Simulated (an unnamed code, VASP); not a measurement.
# Ga2O3 in VASP and in the unnamed code

```
Ga O
1.0
     1.39890   -4.95720    0.00000
     1.39890    4.95720    0.00000
     0.00000    0.00000    8.43832
Ga O
4 6
Cartesian
  1.3989 1.8898 7.0436
  1.3989 -1.8898 2.8244
  0.0000 -0.5820 0.0579
  0.0000 0.5820 4.2770
  1.3989 1.8108 3.4623
  1.3989 -0.6469 4.2069
  1.3989 -1.8108 7.6815
  1.3989 0.6469 -0.0123
  1.3989 3.6981 1.7596
  1.3989 -3.6981 5.9788
```

Alike in both runs: functional LDA; k mesh 10 × 10 × 4; occupations gaussian, width 0.05 eV; no spin polarisation.

The unnamed code relaxed the structure, and its values are those at the end. VASP's run is a single point on that final structure, the one shown.

|  | VASP | unnamed code |
| --- | --- | --- |
| version | VASP 6.6.1 | unnamed code |
| potentials or method | VASP PAW LDA potentials, release 64 (Ga_d, O) | scalar-relativistic, plane waves, PAW |
| plane-wave cutoff (eV) | 520 | 420 |
| valence electrons in the cell | 88 | 88 |

|  | VASP | unnamed code | unnamed code less VASP |
| --- | --- | --- | --- |
| gap on the k mesh at the Fermi level (eV) | 2.70 | 2.70 | -0.001 |
| least direct gap on the mesh (eV) | 2.70 | 2.70 | -0.001 |
| pressure (GPa) | 1.7 | 0.0 | -1.65 |
| rms of the force components (eV/Å) | 0.031 | 0.000 | -0.0306 |

LDA's correlation is that of Perdew and Zunger in VASP and of Perdew and Wang (1992) in the unnamed code.

How long it took:

- unnamed code: 8.5 min of wall time on 2 threads of an AMD EPYC 7R43 (Zen 3), started by `dft run input.yaml --threads 2 --pin off --max-ram 5120MiB --backend cpu --events-out ev --progress --plain --runs-dir out`.

Each time is that of a single run on a shared host, so it is rough. The unnamed code's time covers its whole relaxation, of 26 steps. The unnamed code was a development build.
